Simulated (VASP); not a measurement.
Write the native input for VASP 6.6.1 that does the following.

```yaml
Task: single point
Functional: LDA
Potentials_or_basis: VASP PAW LDA potentials, release 64 (Hf_pv, H)
Cutoff: 520 eV
k_mesh: 18 × 18 × 18
Occupations: gaussian, width 0.1 eV
Spin: no spin polarisation
Dipole_correction: no
Further_INCAR_settings: ALGO = Normal; EDIFF = 1e-06; NBANDS = 13
```

The structure of HfH2 lies in POSCAR:

```
HfH2
1.0
   -1.7213071918      1.7213071918      2.0965685073
    1.7213071918     -1.7213071918      2.0965685073
    1.7213071918      1.7213071918     -2.0965685073
Hf H
1 2
Direct
    0.0000000000      0.0000000000      0.0000000000
    0.7500000000      0.2500000000      0.5000000000
    0.2500000000      0.7500000000      0.5000000000
```

These files were run (other wordings do the same):

INCAR

```
SYSTEM = HfH2
ALGO     = Normal         ! electronic algorithm
EDIFF    = 1E-6           ! SCF threshold, eV
ENCUT    = 520            ! plane-wave cutoff, eV
GGA      = CA             ! functional
ISIF     = 2              ! what is computed and relaxed
ISMEAR   = 0              ! smearing method
LASPH    = .True.         ! aspherical terms in the spheres
LCHARG   = .True.         ! write CHGCAR
LELF     = .True.         ! ELF
LREAL    = .False.        ! projectors in reciprocal space
LVHAR    = .True.       
LWAVE    = .False.        ! write WAVECAR
NBANDS   = 13             ! bands
NELM     = 100            ! most SCF steps
PREC     = Accurate       ! precision mode
SIGMA    = 0.1            ! smearing width, eV
```

KPOINTS

```
k-points
0
Gamma
  18 18 18
  0 0 0
```

Potentials or basis: VASP PAW LDA potentials, release 64 (Hf_pv, H).

Run with:

```bash
$ cat potpaw_LDA.64/Hf_pv/POTCAR potpaw_LDA.64/H/POTCAR > POTCAR
$ mpirun -np 1 vasp_std > vasp.out
```

It gave:

```json
{
  "Pressure": "0.0 GPa",
  "Band gap on the k mesh": "zero (bands 6 and 7 overlap by 1.04 eV)"
}
```

Caveat: spin-orbit coupling is left out, which moves the levels of the heavy elements.

It took 37 s on 1 thread of Intel(R) Xeon(R) 6975P-C (Granite Rapids), on a shared host, peak memory 0.26 GiB.
